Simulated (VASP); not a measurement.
A run of VASP 6.6.1 is set up as follows.

Contents of POSCAR:

```
SrP2Se2
1.0
    0.0000000000      4.4937790000      0.0000000000
    4.4937790000      0.0000000000      0.0000000000
    2.2468890000      2.2468890000     -5.1491440000
P Se Sr
2 2 1
Direct
    0.3860000000      0.3860000000      0.2280000000
    0.6140000000      0.6140000000      0.7720000000
    0.7500000000      0.2500000000      0.5000000000
    0.2500000000      0.7500000000      0.5000000000
    0.0000000000      0.0000000000      0.0000000000
```

Contents of INCAR.step1:

```
ALGO = Normal ; EDIFF = 1E-5
ENCUT = 550 ; GGA = PE
GGA_COMPAT = F ; ISMEAR = -1
LASPH = T ; LCHARG = F
LREAL = F ; LWAVE = T
NBANDS = 24 ; NELM = 120
PREC = Accurate ; SIGMA = 0.1
```

The input INCAR.step2:

```
ALGO = Normal ; EDIFF = 1E-6
ENCUT = 550 ; GGA_COMPAT = F
ISIF = 2 ; ISMEAR = -1
ISTART = 1 ; LASPH = T
LCHARG = F ; LMIXTAU = T
LREAL = F ; LWAVE = F
METAGGA = R2SCAN ; NBANDS = 24
NELM = 120 ; PREC = Accurate
SIGMA = 0.1
```

The input KPOINTS:

```
k-points
0
Gamma
  8 8 8
```

Potentials or basis: VASP PAW PBE potentials, release 64 (P, Se, Sr_sv).

Launch:

```sh
$ cat potpaw_PBE.64/P/POTCAR potpaw_PBE.64/Se/POTCAR potpaw_PBE.64/Sr_sv/POTCAR > POTCAR
$ cp INCAR.step1 INCAR
$ mpirun -np 1 vasp_std > vasp.out
$ cp INCAR.step2 INCAR
$ mpirun -np 1 vasp_std > vasp.out
```

Problem. What does it give for the band gap on the k mesh?

Solution. Zero (bands 16 and 17 overlap by 0.75 eV).

Problem. What does it give for the pressure?

Solution. 5.7 GPa.

Forces in eV/Å, atoms in the order of the input:
```
P    0.000  0.000  2.641
P    0.000  0.000 -2.641
Se   0.000  0.000  0.000
Se   0.000  0.000  0.000
Sr   0.000  0.000  0.000
```

Caveat: the stress differs along the axes, from -3 to 10 GPa; the PAW data sets were made with another functional, which shifts forces and pressure a little.

The r2SCAN single point behind this (5 atoms in its input) took 9.9 min of wall time on one MPI rank of Intel Xeon 8481C. The host was shared with other jobs.
